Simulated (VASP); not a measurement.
# Os (Fd-3m) in VASP: further runs, part 2 of 3

VASP 6.6.1.

### 3 Single point, r2SCAN

This run uses another cell than the first one, of 21.01 Å³/atom.

Input file POSCAR:

```
Os
1.0
    0.0000000000      2.7592098171      2.7592098171
    2.7592098171      0.0000000000      2.7592098171
    2.7592098171      2.7592098171      0.0000000000
Os
2
Direct
    0.1250000000      0.1250000000      0.1250000000
    0.8750000000      0.8750000000      0.8750000000
```

Input file INCAR.step1:

```
SYSTEM = Os
PREC = Accurate
ENCUT = 520
ISMEAR = -1
SIGMA = 0.1
LREAL = .False.
LASPH = .True.
NELM = 60
NBANDS = 15
GGA = PE
ALGO = Normal
EDIFF = 1E-4
LWAVE = .True.
LCHARG = .False.
```

Input file INCAR.step2:

```
SYSTEM = Os
PREC = Accurate
ENCUT = 520
EDIFF = 1E-6
ISMEAR = -1
SIGMA = 0.1
LREAL = .False.
LASPH = .True.
NELM = 60
ALGO = Normal
ISIF = 2
LWAVE = .False.
LCHARG = .False.
METAGGA = R2SCAN
LMIXTAU = .True.
NBANDS = 15
ISTART = 1
```

Input file KPOINTS:

```
regular mesh
0
Gamma
  16 16 16
  0 0 0
```

Potentials or basis: VASP PAW PBE potentials, release 64 (Os).

Launch:

```
$ cat potpaw_PBE.64/Os/POTCAR > POTCAR
$ cp INCAR.step1 INCAR
$ mpirun -np 1 vasp_std > vasp.out
$ cp INCAR.step2 INCAR
$ mpirun -np 1 vasp_std > vasp.out
```

OUTCAR:

```text
SYSTEM = Os
   PREC = Accurate
   ENCUT = 520
   EDIFF = 1E-6
   ISMEAR = -1
   LREAL = .False.
   LASPH = .True.
   NELM = 60
   ISIF = 2
   METAGGA = R2SCAN
   ISTART = 1

 ion  position               nearest neighbor table
   1  0.125  0.125  0.125-   2 2.39   2 2.39   2 2.39   2 2.39
   2  0.875  0.875  0.875-   1 2.39   1 2.39   1 2.39   1 2.39

  LATTYP: Found a face centered cubic cell.
 ALAT       =     5.5184196342

  Lattice vectors:

 A1 = (   0.0000000000,   2.7592098171,   2.7592098171)
 A2 = (   2.7592098171,   0.0000000000,   2.7592098171)
 A3 = (   2.7592098171,   2.7592098171,   0.0000000000)

Analysis of symmetry for initial positions (statically):
=====================================================================
 Subroutine PRICEL returns:
 Original cell was already a primitive cell.

 Routine SETGRP: Setting up the symmetry group for a
 face centered cubic supercell.

 Subroutine GETGRP returns: Found 48 space group operations
 (whereof 12 operations were pure point group operations)
 out of a pool of 48 trial point group operations.

The static configuration has the point symmetry D_3d.
 The point group associated with its full space group is O_h .

Analysis of symmetry for dynamics (positions and initial velocities):
=====================================================================
 Subroutine PRICEL returns:
 Original cell was already a primitive cell.

 Routine SETGRP: Setting up the symmetry group for a
 face centered cubic supercell.

 Subroutine GETGRP returns: Found 48 space group operations
 (whereof 12 operations were pure point group operations)
 out of a pool of 48 trial point group operations.

The dynamic configuration has the point symmetry D_3d.
 The point group associated with its full space group is O_h .

 Subroutine INISYM returns: Found 48 space group operations
 (whereof 12 operations are pure point group operations),
 and found     1 'primitive' translations

[... 124 lines left out ...]
   LRPA    =     F    only Hartree local field effects (RPA)
 non-spin polarized calculation
  energy-cutoff  :      520.00
  volume of cell :       42.01
 maximum number of plane-waves:      1158
 NGX is ok and might be reduce to    30

 number of electron      16.0000000 magnetization

 Free energy of the ion-electron system (eV)
  ---------------------------------------------------
  ext. energy  EPLUGINS =         0.00000000
  ---------------------------------------------------
  free energy    TOTEN  =      -103.56909991 eV

  energy without entropy =     -103.51636281  energy(sigma->0) =     -103.54273136

 E-fermi :   4.4440     XC(G=0): -12.1553

 val. band max:        4.4400177854   @ k =   0.5000   0.1875   0.0000
 cond. band min:       4.4512744215   @ k =   0.2500   0.1875   0.0000
 fundamental gap:      0.0112566361
 Fermi energy:         4.4439787514

 k-point     1 :       0.0000    0.0000    0.0000
  band No.  band energies     occupation
      1      -3.5134      2.00000
      2      -0.0581      2.00000
      3      -0.0581      2.00000
      4       0.6025      2.00000
      5       0.6025      2.00000
      6       0.6025      2.00000
      7       3.8860      1.99248
      8       3.8860      1.99248
      9       3.8860      1.99248
     10       7.1455      0.00000
     11       7.1455      0.00000
     12      16.5488      0.00000
     13      16.5625      0.00000
     14      17.9243      0.00000
[... 401 lines left out ...]
      2      -0.2533      2.00000
      3      -0.0722      2.00000
      4       0.5992      2.00000
      5       0.6836      2.00000
      6       0.8746      2.00000
      7       3.6228      1.99946
      8       3.7918      1.99706
      9       3.9639      1.98369
     10       7.0382      0.00000
     11       7.2109      0.00000
     12      15.7703      0.00000
     13      16.4613      0.00000
     14      17.4321      0.00000
     15      17.6901      0.00000

 [... further k-points ...]

------------------------ aborting loop because EDIFF is reached ----------------------------------------

  FORCE on cell =-STRESS in cart. coord.  units (eV):
  Direction    XX          YY          ZZ          XY          YZ          ZX
  --------------------------------------------------------------------------------------
  -------------------------------------------------------------------------------------
  Total       -0.2945745     -0.2945745     -0.2945745      0.0000000      0.0000000      0.0000000
  in kB      -11.2336674    -11.2336674    -11.2336674      0.0000000      0.0000000      0.0000000
  external PRESSURE =     -11.2336674 kB  Pullay stress =       0.0000000 kB

 VOLUME and BASIS-vectors are now :
 -----------------------------------------------------------------------------
  energy-cutoff  :      520.00
  volume of cell :       42.01
      direct lattice vectors                 reciprocal lattice vectors
     0.000000000  2.759209817  2.759209817    -0.181211301  0.181211301  0.181211301
     2.759209817  0.000000000  2.759209817     0.181211301 -0.181211301  0.181211301
     2.759209817  2.759209817  0.000000000     0.181211301  0.181211301 -0.181211301

 POSITION                                       TOTAL-FORCE (eV/Angst)
 -----------------------------------------------------------------------------------
      0.68980      0.68980      0.68980         0.000000      0.000000      0.000000
      4.82862      4.82862      4.82862        -0.000000     -0.000000     -0.000000
 -----------------------------------------------------------------------------------
    total drift:                               -0.000000      0.000000      0.000000

  FREE ENERGIE OF THE ION-ELECTRON SYSTEM (eV)
  ---------------------------------------------------
  free  energy   TOTEN  =      -103.5690999131 eV

  energy  without entropy=     -103.5163628090  energy(sigma->0) =     -103.54273136
```

OUTCAR.step1:

```text
SYSTEM = Os
   PREC = Accurate
   ENCUT = 520
   ISMEAR = -1
   LREAL = .False.
   LASPH = .True.
[... 655 lines left out ...]
      0.68980      0.68980      0.68980        -0.000000      0.000000      0.000000
      4.82862      4.82862      4.82862         0.000000     -0.000000     -0.000000
 -----------------------------------------------------------------------------------
    total drift:                               -0.000000      0.000000      0.000000

  FREE ENERGIE OF THE ION-ELECTRON SYSTEM (eV)
  ---------------------------------------------------
  free  energy   TOTEN  =       -20.0235366949 eV

  energy  without entropy=      -19.9678975594  energy(sigma->0) =      -19.99571713
```

It took 5.1 min on 1 thread of AMD EPYC 7R13 (Zen 3), shared host; peak memory 0.2 GiB.

Results:

```yaml
Free_energy: -103.5691 eV
Pressure: -1.1 GPa
Band_gap_on_the_k_mesh: zero (bands 8 and 9 overlap by 1.30 eV)
```

Caveat: the PAW data sets were made with another functional, which shifts forces and pressure a little; spin-orbit coupling is left out, which moves the levels of the heavy elements.

### 4 Single point, r2SCAN (21.01 Å³/atom)

This run uses another cell than the first one, of 21.01 Å³/atom.

POSCAR is that of step 3.

Input file INCAR.step1:

```
  ALGO = Normal
  EDIFF = 1E-4
  ENCUT = 520
  GGA = PE
  ISMEAR = -1
  LASPH = True
  LCHARG = False
  LREAL = False
  LWAVE = True
  NBANDS = 15
  NELM = 60
  PREC = Accurate
  SIGMA = 0.1
```

Input file INCAR.step2:

```
  ALGO = Normal
  EDIFF = 1E-6
  ENCUT = 520
  ISIF = 2
  ISMEAR = -1
  ISTART = 1
  LASPH = True
  LCHARG = False
  LMIXTAU = True
  LREAL = False
  LWAVE = False
  METAGGA = R2SCAN
  NBANDS = 15
  NELM = 60
  PREC = Accurate
  SIGMA = 0.1
```

Input file KPOINTS:

```
k-points
0
Gamma
  11 11 11
```

Potentials or basis: VASP PAW PBE potentials, release 64 (Os).

Launch:

```
$ cat potpaw_PBE.64/Os/POTCAR > POTCAR
$ cp INCAR.step1 INCAR
$ mpirun -np 1 vasp_std > vasp.out
$ cp INCAR.step2 INCAR
$ mpirun -np 1 vasp_std > vasp.out
```

OUTCAR:

```text
EDIFF = 1E-6
   ENCUT = 520
   ISIF = 2
   ISMEAR = -1
   ISTART = 1
   LASPH = True
   LREAL = False
   METAGGA = R2SCAN
   NELM = 60
   PREC = Accurate

 ion  position               nearest neighbor table
   1  0.125  0.125  0.125-   2 2.39   2 2.39   2 2.39   2 2.39
   2  0.875  0.875  0.875-   1 2.39   1 2.39   1 2.39   1 2.39

  LATTYP: Found a face centered cubic cell.
 ALAT       =     5.5184196342

  Lattice vectors:

 A1 = (   0.0000000000,   2.7592098171,   2.7592098171)
 A2 = (   2.7592098171,   0.0000000000,   2.7592098171)
 A3 = (   2.7592098171,   2.7592098171,   0.0000000000)

Analysis of symmetry for initial positions (statically):
=====================================================================
 Subroutine PRICEL returns:
 Original cell was already a primitive cell.

 Routine SETGRP: Setting up the symmetry group for a
 face centered cubic supercell.

 Subroutine GETGRP returns: Found 48 space group operations
 (whereof 12 operations were pure point group operations)
 out of a pool of 48 trial point group operations.

The static configuration has the point symmetry D_3d.
 The point group associated with its full space group is O_h .

Analysis of symmetry for dynamics (positions and initial velocities):
=====================================================================
 Subroutine PRICEL returns:
 Original cell was already a primitive cell.

 Routine SETGRP: Setting up the symmetry group for a
 face centered cubic supercell.

 Subroutine GETGRP returns: Found 48 space group operations
 (whereof 12 operations were pure point group operations)
 out of a pool of 48 trial point group operations.

The dynamic configuration has the point symmetry D_3d.
 The point group associated with its full space group is O_h .

 Subroutine INISYM returns: Found 48 space group operations
 (whereof 12 operations are pure point group operations),
 and found     1 'primitive' translations

----------------------------------------------------------------------------------------

                                     Primitive cell

[... 121 lines left out ...]
 non-spin polarized calculation
  energy-cutoff  :      520.00
  volume of cell :       42.01
 maximum number of plane-waves:      1147
 NGX is ok and might be reduce to    30

 number of electron      16.0000000 magnetization

 Free energy of the ion-electron system (eV)
  ---------------------------------------------------
  ext. energy  EPLUGINS =         0.00000000
  ---------------------------------------------------
  free energy    TOTEN  =      -103.56823150 eV

  energy without entropy =     -103.51324519  energy(sigma->0) =     -103.54073835

 E-fermi :   4.4460     XC(G=0): -12.1553

 val. band max:        4.4454209407   @ k =   0.4545   0.2727   0.0909
 cond. band min:       4.4746355237   @ k =   0.3636   0.2727   0.0909
 fundamental gap:      0.0292145830
 Fermi energy:         4.4460076779

 k-point     1 :       0.0000    0.0000    0.0000
  band No.  band energies     occupation
      1      -3.5134      2.00000
      2      -0.0581      2.00000
      3      -0.0581      2.00000
      4       0.6024      2.00000
      5       0.6024      2.00000
      6       0.6024      2.00000
      7       3.8859      1.99264
      8       3.8859      1.99264
      9       3.8859      1.99264
     10       7.1455      0.00000
     11       7.1455      0.00000
     12      16.5487      0.00000
     13      16.5626      0.00000
     14      17.9244      0.00000
[... 401 lines left out ...]
      2      -0.5593      2.00000
      3       0.1152      2.00000
      4       0.2493      2.00000
      5       0.7792      2.00000
      6       1.6959      2.00000
      7       2.9610      2.00000
      8       3.3329      1.99997
      9       4.6601      0.21036
     10       6.1222      0.00000
     11       7.4474      0.00000
     12      11.9900      0.00000
     13      12.6164      0.00000
     14      15.9084      0.00000
     15      16.4217      0.00000

 [... further k-points ...]

------------------------ aborting loop because EDIFF is reached ----------------------------------------

  FORCE on cell =-STRESS in cart. coord.  units (eV):
  Direction    XX          YY          ZZ          XY          YZ          ZX
  --------------------------------------------------------------------------------------
  -------------------------------------------------------------------------------------
  Total       -0.2910945     -0.2910945     -0.2910945      0.0000000     -0.0000000      0.0000000
  in kB      -11.1009560    -11.1009560    -11.1009560      0.0000000     -0.0000000      0.0000000
  external PRESSURE =     -11.1009560 kB  Pullay stress =       0.0000000 kB

 VOLUME and BASIS-vectors are now :
 -----------------------------------------------------------------------------
  energy-cutoff  :      520.00
  volume of cell :       42.01
      direct lattice vectors                 reciprocal lattice vectors
     0.000000000  2.759209817  2.759209817    -0.181211301  0.181211301  0.181211301
     2.759209817  0.000000000  2.759209817     0.181211301 -0.181211301  0.181211301
     2.759209817  2.759209817  0.000000000     0.181211301  0.181211301 -0.181211301

 POSITION                                       TOTAL-FORCE (eV/Angst)
 -----------------------------------------------------------------------------------
      0.68980      0.68980      0.68980         0.000000      0.000000     -0.000000
      4.82862      4.82862      4.82862        -0.000000     -0.000000      0.000000
 -----------------------------------------------------------------------------------
    total drift:                               -0.000000      0.000000      0.000000

  FREE ENERGIE OF THE ION-ELECTRON SYSTEM (eV)
  ---------------------------------------------------
  free  energy   TOTEN  =      -103.5682315027 eV

  energy  without entropy=     -103.5132451935  energy(sigma->0) =     -103.54073835
```

OUTCAR.step1:

```text
EDIFF = 1E-4
   ENCUT = 520
   GGA = PE
   ISMEAR = -1
   LASPH = True
[... 655 lines left out ...]
      0.68980      0.68980      0.68980        -0.000000     -0.000000     -0.000000
      4.82862      4.82862      4.82862         0.000000      0.000000      0.000000
 -----------------------------------------------------------------------------------
    total drift:                               -0.000000      0.000000      0.000000

  FREE ENERGIE OF THE ION-ELECTRON SYSTEM (eV)
  ---------------------------------------------------
  free  energy   TOTEN  =       -20.0228782125 eV

  energy  without entropy=      -19.9653837742  energy(sigma->0) =      -19.99413099
```

Run time: 78 s. Hardware: 1 thread of Intel Xeon 8481C, shared host; peak memory 0.19 GiB.

What came out:

| Quantity | Value |
| --- | --- |
| Free energy | -103.5682 eV |
| Pressure | -1.1 GPa |
| Band gap on the k mesh | zero (bands 8 and 9 overlap by 1.05 eV) |

Levels at points of the mesh, in eV from the Fermi level:
| k point | band 5 | band 6 | band 7 | band 8 | band 9 | band 10 | band 11 | band 12 |
| --- | --- | --- | --- | --- | --- | --- | --- | --- |
| (0.00, 0.00, 0.00) | -3.84 | -3.84 | -0.56 | -0.56 | -0.56 | 2.70 | 2.70 | 12.10 |

Caveat: the PAW data sets were made with another functional, which shifts forces and pressure a little; spin-orbit coupling is left out, which moves the levels of the heavy elements.

[end of part 2 of 3]

The gap in the log of VASP goes by the Fermi energy; the results here count the filled bands.